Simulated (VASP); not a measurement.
BN:

```xyz
2
Lattice="0.0000 1.8075 1.8075 1.8075 0.0000 1.8075 1.8075 1.8075 0.0000" Properties=species:S:1:pos:R:3 pbc="T T T"
B     0.0000    0.0000    0.0000
N     0.9038    0.9038    0.9038
```

| Property | Result |
| --- | --- |
| Program | VASP 6.6.1 |
| Task | relaxation of cell and atoms |
| Functional | LDA |
| Potentials or basis | VASP PAW LDA potentials, release 64 (B, N) |
| Cutoff | 600 eV |
| k mesh | 10 × 10 × 10 |
| Occupations | gaussian, width 0.1 eV |
| Spin | no spin polarisation |

At the start: pressure -10.3 GPa; volume 5.91 Å³/atom.

Where does the relaxation end?

Over 3 steps the energy falls by 5.2 meV/atom and the volume is 5.75 Å³/atom (-2.7 %); space group F-43m (No. 216, to 0.1 Å) before and after.

The path:
| step | energy change (eV) | largest force (eV/Å) | pressure (GPa) | volume (Å³) |
| --- | --- | --- | --- | --- |
| 1 | 0.0000 | 0.0000 | -10.33 | 11.81 |
| 2 | 0.0016 | 0.0000 | 12.10 | 11.17 |
| 3 | -0.0104 | 0.0000 | -0.06 | 11.50 |

Final structure:
```
B N
1.0
     0.00000    1.79138    1.79138
     1.79138    0.00000    1.79138
     1.79138    1.79138    0.00000
B N
1 1
Direct
  0.00000 0.00000 0.00000
  0.25000 0.25000 0.25000
```

The LDA cell relaxation behind this (2 atoms in its input) needed 10 s of wall time on one MPI rank of Intel Xeon 8481C. Launch command: `mpirun -np 1 vasp_std > vasp.out`. The host was shared with other jobs.
